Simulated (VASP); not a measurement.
# MgH2 (P1) in VASP: single point with PBE

Aim: the single point of MgH2 with PBE.

Everything below comes from runs of VASP 6.6.1. Logs are shortened: lines on timing, memory, paths and dates and some standing lists are left out, and cuts for length are marked.

### Step 1. The cell of the first run

The typed cell holds 6 atoms: a = 4.490 Å, b = 4.696 Å, c = 3.020 Å, α = 90.27°, β = 90.46°, γ = 90.50°.

### Step 2. Single point, PBE

The input, INCAR:

```
SYSTEM = MgH2
PREC     = Accurate       ! precision mode
ENCUT    = 520            ! plane-wave cutoff, eV
EDIFF    = 1E-6           ! SCF threshold, eV
ISMEAR   = -1             ! smearing method
SIGMA    = 0.1            ! smearing width, eV
LREAL    = .FALSE.        ! projectors in reciprocal space
LASPH    = .TRUE.         ! aspherical terms in the spheres
NELM     = 120            ! most SCF steps
ALGO     = Normal         ! electronic algorithm
ISIF     = 2              ! what is computed and relaxed
LWAVE    = .FALSE.        ! write WAVECAR
LCHARG   = .FALSE.        ! write CHGCAR
GGA      = PE             ! functional
NBANDS   = 13             ! bands
GGA_COMPAT= .FALSE.
```

The input, KPOINTS:

```
regular mesh
0
G
  3 3 5
  0 0 0
```

The input, POSCAR:

```
MgH2
1.0
    4.4903960000     -0.0201910000     -0.0183230000
   -0.0201910000      4.6959080000     -0.0108500000
   -0.0121320000     -0.0071840000      3.0199820000
Mg H
2 4
Direct
    0.0256125299      0.9846722306      0.9755097852
    0.4901968687      0.4677655917      0.4981374505
    0.2479915271      0.3167666740     -0.0122547528
    0.1931096059      0.8344321088      0.4665004413
    0.6576966353      0.6858403110      0.9545448757
    0.8105619622      0.1983301116      0.4445853679
```

Potentials or basis: VASP PAW PBE potentials, release 64 (Mg, H).

On the command line:

```
$ cat potpaw_PBE.64/Mg/POTCAR potpaw_PBE.64/H/POTCAR > POTCAR
$ mpirun -np 1 vasp_std > vasp.out
```

OUTCAR:

```text
SYSTEM = MgH2
   PREC = Accurate
   ENCUT = 520
   EDIFF = 1E-6
   ISMEAR = -1
   LREAL = .FALSE.
   LASPH = .TRUE.
   NELM = 120
   ISIF = 2
   GGA = PE

 ion  position               nearest neighbor table
   1  0.026  0.985  0.976-   4 1.81   3 1.84   4 1.86   6 1.99   6 2.13   5 2.16   2 3.40   2 3.44
                             2 3.53   2 3.58   2 3.62
   2  0.490  0.468  0.498-   5 1.86   6 1.93   3 1.97   3 2.00   5 2.08   4 2.19   1 3.40   1 3.44
                             1 3.53   1 3.58   1 3.62
   3  0.248  0.317  0.988-   1 1.84   2 1.97   2 2.00
   4  0.193  0.834  0.467-   1 1.81   1 1.86   2 2.19
   5  0.658  0.686  0.955-   2 1.86   2 2.08   1 2.16
   6  0.811  0.198  0.445-   2 1.93   1 1.99   1 2.13

  LATTYP: Found a triclinic cell.
 ALAT       =     4.4904787769
 B/A-ratio  =     1.4532692464
 C/A-ratio  =     0.6725373982
 COS(alpha) =     0.0022026479
 COS(beta)  =     0.0080867954
 COS(gamma) =     0.6944264221

  Lattice vectors:

 A1 = (   4.4903960000,  -0.0201910000,  -0.0183230000)
 A2 = (   4.5105870000,  -4.7160990000,  -0.0074730000)
 A3 = (   0.0121320000,   0.0071840000,  -3.0199820000)

Analysis of symmetry for initial positions (statically):
=====================================================================
 Subroutine PRICEL returns:
 Original cell was already a primitive cell.

 Routine SETGRP: Setting up the symmetry group for a
 triclinic supercell.

 Subroutine GETGRP returns: Found  1 space group operations
 (whereof  1 operations were pure point group operations)
 out of a pool of  2 trial point group operations.

The static configuration has the point symmetry C_1 .

Analysis of symmetry for dynamics (positions and initial velocities):
=====================================================================
 Subroutine PRICEL returns:
 Original cell was already a primitive cell.

 Routine SETGRP: Setting up the symmetry group for a
 triclinic supercell.

 Subroutine GETGRP returns: Found  1 space group operations
 (whereof  1 operations were pure point group operations)
 out of a pool of  2 trial point group operations.

The dynamic configuration has the point symmetry C_1 .

 Subroutine INISYM returns: Found  1 space group operations
 (whereof  1 operations are pure point group operations),
 and found     1 'primitive' translations

----------------------------------------------------------------------------------------

                                     Primitive cell

  volume of cell :      63.6782

  direct lattice vectors                    reciprocal lattice vectors
     4.490396000 -0.020191000 -0.018323000     0.222705483  0.000959639  0.000896945
    -0.020191000  4.695908000 -0.010850000     0.000959639  0.212956667  0.000510441
    -0.012132000 -0.007184000  3.019982000     0.001354659  0.000770920  0.331135077

  length of vectors
     4.490478777  4.695963942  3.020014913     0.222709357  0.212959441  0.331138746

  position of ions in fractional coordinates (direct lattice)
     0.025612530  0.984672231  0.975509785
     0.490196869  0.467765592  0.498137451
     0.247991527  0.316766674  0.987745247
     0.193109606  0.834432109  0.466500441
     0.657696635  0.685840311  0.954544876
     0.810561962  0.198330112  0.444585368

  ion indices of the primitive-cell ions
   primitive index   ion index
                 1           1
                 2           2
                 3           3
                 4           4
                 5           5
                 6           6

----------------------------------------------------------------------------------------

 KPOINTS: regular mesh

Automatic generation of k-mesh.
 Grid dimensions read from file:
 generate k-points for:    3    3    5

 Generating k-lattice:

  Cartesian coordinates                     Fractional coordinates (reciprocal lattice)
     0.074235161  0.000319880  0.000298982     0.333333333 -0.000000000 -0.000000000
     0.000319880  0.070985556  0.000170147     0.000000000  0.333333333  0.000000000
     0.000270932  0.000154184  0.066227015     0.000000000  0.000000000  0.200000000

  Length of vectors
     0.074236452  0.070986480  0.066227749

  Shift w.r.t. Gamma in fractional coordinates (k-lattice)
     0.000000000  0.000000000  0.000000000

 Subroutine IBZKPT returns following result:
 ===========================================

 Found     23 irreducible k-points:

 Following reciprocal coordinates:
            Coordinates               Weight
  0.000000  0.000000  0.000000      1.000000
  0.333333  0.000000  0.000000      2.000000
  0.000000  0.333333  0.000000      2.000000
  0.333333  0.333333 -0.000000      2.000000
 -0.333333  0.333333  0.000000      2.000000
  0.000000  0.000000  0.200000      2.000000
[... 15 lines left out ...]
  0.333333 -0.333333  0.400000      2.000000
 -0.333333 -0.333333  0.400000      2.000000
   k-points           NKPTS =     23   k-points in BZ     NKDIM =     23   number of bands    NBANDS=     13
   number of dos      NEDOS =    301   number of ions     NIONS =      6
   total plane-waves  NPLWV =  31104
   dimension x,y,z NGX =    36 NGY =   36 NGZ =   24
   dimension x,y,z NGXF=    72 NGYF=   72 NGZF=   48
   ions per type =               2   4
   NGX,Y,Z   is equivalent  to a cutoff of  13.33, 12.74, 13.21 a.u.
   NGXF,Y,Z  is equivalent  to a cutoff of  26.66, 25.49, 26.42 a.u.
 SYSTEM =  MgH2
   PREC   = accura    normal or accurate (medium, high low for compatibility)
   ISTART =      0    job   : 0-new  1-cont  2-samecut
   ICHARG =      2    charge: 1-file 2-atom 10-const
   ISPIN  =      1    spin polarized calculation?
   LNONCOLLINEAR =      F non collinear calculations
   LSORBIT =      F    spin-orbit coupling
   LASPH  =      T    aspherical Exc in radial PAW
   ENCUT  =  520.0 eV  38.22 Ry    6.18 a.u.   8.35  8.73  5.62*2*pi/ulx,y,z
   NELM   =    120;   NELMIN=  2; NELMDL= -5     # of ELM steps
   EDIFF  = 0.1E-05   stopping-criterion for ELM
   LREAL  =      F    real-space projection
[... 7 lines left out ...]
   TEBEG  =    0.0;   TEEND  =   0.0 temperature during run
   PSTRESS=    0.0 pullay stress
   NELECT =       8.0000    total number of electrons
   NUPDOWN=      -1.0000    fix difference up-down
   EMIN   =  10.00;   EMAX   =-10.00  energy-range for DOS
   EFERMI =   0.00;   METHOD = LEGACY
   ISMEAR =    -1;   SIGMA  =   0.10  broadening in eV -4-tet -1-fermi 0-gaus
   EFERMI_NEDOS =   21; number of points for ismear=-14 and -15
   IALGO  =     38    algorithm
   IMIX   =      4    mixing-type and parameters
     AMIX     =   0.40;   BMIX     =  1.00
     AMIX_MAG =   1.60;   BMIX_MAG =  1.00
  volume/ion in A,a.u.               =      10.61        71.62
  Fermi-wavevector in a.u.,A,eV,Ry     =   0.819926  1.549435  9.146904  0.672279
  Thomas-Fermi vector in A             =   1.930817
   LORBIT       =      0    0 simple, 1 ext, 2 COOP (PROOUT), +10 PAW based schemes
   GGA     = PE    functional components
   LHFCALC =     F    Hartree Fock is set to
   AEXX    =    0.0000 exact exchange contribution
   IVDW    =     0    specifies the selected vdW correction
   LEPSILON=     F    determine dielectric tensor
   LRPA    =     F    only Hartree local field effects (RPA)
 non-spin polarized calculation
  energy-cutoff  :      520.00
  volume of cell :       63.68
 maximum number of plane-waves:      1725
 NGX is ok and might be reduce to    36

 number of electron       7.9999999 magnetization

 Free energy of the ion-electron system (eV)
  ---------------------------------------------------
  ext. energy  EPLUGINS =         0.00000000
  ---------------------------------------------------
  free energy    TOTEN  =       -17.36650335 eV

  energy without entropy =      -17.36650334  energy(sigma->0) =      -17.36650335

 E-fermi :   1.2540     XC(G=0):  -8.2690

 val. band max:       -0.7209369933   @ k =   0.0000  -0.3333   0.2000
 cond. band min:       3.1697404922   @ k =   0.3333  -0.3333   0.4000
 fundamental gap:      3.8906774855
 Fermi energy:         1.2540297703

 k-point     1 :       0.0000    0.0000    0.0000
  band No.  band energies     occupation
      1      -7.0373      2.00000
      2      -2.3919      2.00000
      3      -1.9290      2.00000
      4      -1.3570      2.00000
      5       3.8781      0.00000
      6       4.3681      0.00000
      7       7.7930      0.00000
      8       8.1244      0.00000
      9       9.8075      0.00000
     10      10.5967      0.00000
     11      11.4081      0.00000
     12      13.8124      0.00000
     13      14.4498      0.00000

 k-point     2 :       0.3333    0.0000    0.0000
  band No.  band energies     occupation
      1      -6.3347      2.00000
      2      -4.1601      2.00000
      3      -1.9752      2.00000
      4      -0.8978      2.00000
      5       3.6870      0.00000
      6       5.1763      0.00000
      7       6.9154      0.00000
      8       9.7063      0.00000
      9      11.2207      0.00000
     10      11.9333      0.00000
     11      12.1266      0.00000
     12      13.2171      0.00000
     13      13.3934      0.00000
[... 305 lines left out ...]
 k-point    22 :       0.3333   -0.3333    0.4000
  band No.  band energies     occupation
      1      -3.6863      2.00000
      2      -2.7472      2.00000
      3      -1.7170      2.00000
      4      -1.2928      2.00000
      5       3.1697      0.00000
      6       4.1433      0.00000
      7       4.5827      0.00000
      8       5.5262      0.00000
      9       8.6951      0.00000
     10      10.2025      0.00000
     11      11.4834      0.00000
     12      12.0093      0.00000
     13      13.0220      0.00000

 k-point    23 :      -0.3333   -0.3333    0.4000
  band No.  band energies     occupation
      1      -3.6929      2.00000
      2      -2.7782      2.00000
      3      -1.6485      2.00000
      4      -1.3156      2.00000
      5       3.2240      0.00000
      6       4.1667      0.00000
      7       4.4881      0.00000
      8       5.5605      0.00000
      9       8.7109      0.00000
     10      10.0906      0.00000
     11      11.3848      0.00000
     12      12.0698      0.00000
     13      13.0949      0.00000

------------------------ aborting loop because EDIFF is reached ----------------------------------------

  FORCE on cell =-STRESS in cart. coord.  units (eV):
  Direction    XX          YY          ZZ          XY          YZ          ZX
  --------------------------------------------------------------------------------------
  -------------------------------------------------------------------------------------
  Total       -0.3014860     -0.5195898     -0.0114425      0.1909824      0.1607455      0.2009802
  in kB       -7.5855513    -13.0731590     -0.2878991      4.8052195      4.0444423      5.0567697
  external PRESSURE =      -6.9822031 kB  Pullay stress =       0.0000000 kB

 VOLUME and BASIS-vectors are now :
 -----------------------------------------------------------------------------
  energy-cutoff  :      520.00
  volume of cell :       63.68
      direct lattice vectors                 reciprocal lattice vectors
     4.490396000 -0.020191000 -0.018323000     0.222705483  0.000959639  0.000896945
    -0.020191000  4.695908000 -0.010850000     0.000959639  0.212956667  0.000510441
    -0.012132000 -0.007184000  3.019982000     0.001354659  0.000770920  0.331135077

 POSITION                                       TOTAL-FORCE (eV/Angst)
 -----------------------------------------------------------------------------------
      0.08329      4.61641      2.93487        -0.995673      0.057395     -0.265927
      2.18569      2.18311      1.49031         0.003008      0.221135     -0.410507
      1.09520      1.47540      2.97499         0.512828      0.274527     -0.045080
      0.84463      3.91117      1.39623         0.376514     -0.591012      0.195989
      2.92789      3.20051      2.86322         0.326100      0.173534      0.329625
      3.63035      0.91178      1.32564        -0.222778     -0.135579      0.195900
 -----------------------------------------------------------------------------------
    total drift:                               -0.000175     -0.000001     -0.000015

  FREE ENERGIE OF THE ION-ELECTRON SYSTEM (eV)
  ---------------------------------------------------
  free  energy   TOTEN  =       -17.3665033483 eV

  energy  without entropy=      -17.3665033443  energy(sigma->0) =      -17.36650335
```

Run time: 15 s. Hardware: 1 thread of Intel Xeon 8481C, shared host; peak memory 0.18 GiB.

Results:

```
Free energy            : -17.3665 eV
Pressure               : -0.7 GPa
Largest force          : 1.032 eV/Å
Band gap on the k mesh : 3.89 eV (least direct gap 4.46 eV)
```

Forces in eV/Å, atoms in the order of the input:
```
Mg  -0.996  0.057 -0.266
Mg   0.003  0.221 -0.411
H    0.513  0.275 -0.045
H    0.377 -0.591  0.196
H    0.326  0.174  0.330
H   -0.223 -0.136  0.196
```

Caveat: the k points lie up to 0.47 Å⁻¹ apart; forces of over 1 eV/Å act on the atoms, so gaps and moduli don't describe the material at rest. A k mesh can miss the band edges.
